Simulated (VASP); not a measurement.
The system is CsCl.

```
CELL_PARAMETERS angstrom
0.00000 3.50210 3.50210
3.50210 0.00000 3.50210
3.50210 3.50210 0.00000
ATOMIC_POSITIONS crystal
Cs 0.00000 0.00000 0.00000
Cl 0.50000 0.50000 0.50000
```

Base run:

| Quantity | Value |
| --- | --- |
| Program | VASP 6.6.1 |
| Functional | r2SCAN |
| Potentials or basis | VASP PAW PBE potentials, release 64 (Cs_sv, Cl) |
| Cutoff | 550 eV |
| k mesh | 4 × 4 × 4 |
| Occupations | gaussian, width 0.01 eV |
| Spin | no spin polarisation |

Its results: band gap on the k mesh 5.47 eV (least direct gap 5.49 eV); pressure 0.0 GPa.

Q: After a change of settings the same cell gave: band gap on the k mesh 4.92 eV (least direct gap 4.93 eV); pressure 0.4 GPa. Which change was it?
A. functional from r2SCAN to PBE; cutoff from 550 eV to 500 eV
B. functional from r2SCAN to LDA; potentials or basis from VASP PAW PBE potentials, release 64 (Cs_sv, Cl) to VASP PAW LDA potentials, release 64 (Cs_sv, Cl); cutoff from 550 eV to 500 eV
C. functional from r2SCAN to HSE06; cutoff from 550 eV to 400 eV

A: A.

Caveats: spin-orbit coupling is left out, which moves the levels of the heavy elements; the PAW data sets were made with another functional, which shifts forces and pressure a little (at least some runs).

Wall times with 2 atoms in the input: LDA single point, 11 s; PBE single point (2 runs), 11 to 22 s each; r2SCAN single point, 62 s; HSE06 single point, 8.1 min. They ran on one MPI rank of Intel Xeon Platinum 8259CL (Skylake/Cascade Lake). Launch command: `mpirun -np 1 vasp_std > vasp.out`. Each time covers all that its run computed. The hosts were shared with other jobs, which can slow a run.
